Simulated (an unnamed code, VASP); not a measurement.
# MgO in VASP and in the unnamed code

INCAR

```
SYSTEM = MgO
PREC = Accurate
ENCUT = 520
EDIFF = 1E-6
ISMEAR = 0
SIGMA = 0.02
LREAL = .False.
LASPH = .True.
NELM = 120
ALGO = Normal
ISIF = 2
LWAVE = .False.
LCHARG = .False.
LDIPOL = .True.
IDIPOL = 3
DIPOL = 0.5 0.5 0.500
GGA = CA
NBANDS = 11
GGA_COMPAT = .False.
NELMDL = -8
```

The input KPOINTS:

```
regular mesh
0
Gamma
  9 9 1
  0 0 0
```

Contents of POSCAR:

```
MgO
1.0
    3.3330000000      0.0000000000      0.0000000000
   -1.6665000000      2.8864626708      0.0000000000
    0.0000000000      0.0000000000     28.0000000000
Mg O
1 1
Direct
    0.3333333333      0.6666666667      0.5101964286
    0.6666666667      0.3333333333      0.4898035714
```

Input for the unnamed code:

```yaml
crystal:
  lattice:
    - [3.333, 0.0, 0.0]
    - [-1.6665, 2.8864626708, 0.0]
    - [0.0, 0.0, 28.0]
  atoms:
    - { symbol: Mg, position: [0.3333333333, 0.6666666667, 0.5101964286] }
    - { symbol: O, position: [0.6666666667, 0.3333333333, 0.4898035714] }
  periodic: [true, true, false]
basis:
  ecutwfc: 420
kpoints:
  mp_grid: { grid: [9, 9, 1] }
hamiltonian:
  xc: lda
  pseudopotentials: { kind: paw, paw: { folder: soft_1 } }
scf:
  occupations: { method: gaussian, width: 0.02 }
output:
  forces: true
  stress: true
  eigenvalues: true
```

Alike in both runs: task single point; functional LDA; k mesh 9 × 9 × 1; occupations gaussian, width 0.02 eV; no spin polarisation.

```csv
,VASP,unnamed code
version,VASP 6.6.1,unnamed code
potentials or method,"VASP PAW LDA potentials, release 64 (Mg, O)","scalar-relativistic, plane waves, PAW"
plane-wave cutoff (eV),520,420
valence electrons in the cell,8,16
```

The unnamed code gave:

| Item | Value |
| --- | --- |
| gap on the k mesh at the Fermi level (eV) | 1.74 |
| least direct gap on the mesh (eV) | 1.74 |
| rms of the force components (eV/Å) | 1.745 |

Problem. What did VASP give for the same quantities?

Solution. gap on the k mesh at the Fermi level (eV): 1.72; least direct gap on the mesh (eV): 1.72; rms of the force components (eV/Å): 1.769.

The unnamed code warns that its potentials were made for another functional, while VASP's fit it. LDA's correlation is that of Perdew and Zunger in VASP and of Perdew and Wang (1992) in the unnamed code. Atom by atom the forces differ by 0.023 eV/Å (rms over components). VASP's potentials hold 8 valence electrons a cell and the unnamed code's 16, so a difference there can come from the potentials and not from the codes.

Time and hardware:

- unnamed code: 3.5 s of wall time on 1 thread of an Intel Xeon Platinum 8488C (Sapphire Rapids), started by `dft run input.yaml --threads 1 --pin off --max-ram 3072MiB --backend cpu --events-out ev --progress --plain --runs-dir out`.

Each run was timed once on a shared host, so it is rough. A run may also have computed things that aren't shown. The unnamed code was a development build.
